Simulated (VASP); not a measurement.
The system is Mg.

```
Mg
1.0
     3.17653    0.00000    0.00000
     0.00000    3.17653    0.00000
     0.00000    0.00000    3.17653
Mg
1
Direct
  0.00000 0.00000 0.00000
```

This cell differs from its parent crystal: Ba replaced by Mg, lengths x 0.793, strained.

Base run:

```yaml
Program: VASP 6.6.1
Functional: PBEsol
Potentials_or_basis: VASP PAW PBE potentials, release 64 (Mg)
Cutoff: 600 eV
k_mesh: 6 × 6 × 6
Occupations: gaussian, width 0.1 eV
Spin: no spin polarisation
```

Its results: band gap on the k mesh zero (bands 1 and 2 overlap by 5.59 eV); pressure -2.3 GPa.

Task: The run is repeated on the same cell with these changes: k mesh from 6 × 6 × 6 to 14 × 14 × 14. What comes out?

Result: Band gap on the k mesh zero (bands 1 and 2 overlap by 5.59 eV); pressure -3.0 GPa.

Caveats: the PAW data sets were made with another functional, which shifts forces and pressure a little.

Time and hardware: of two timed runs behind this (PBEsol single point), the shorter took 5.4 s of wall time and the longer 17 s, on one MPI rank of Intel Xeon 8481C. Launch command: `mpirun -np 1 vasp_std > vasp.out`. The hosts were shared, so the times are rough.
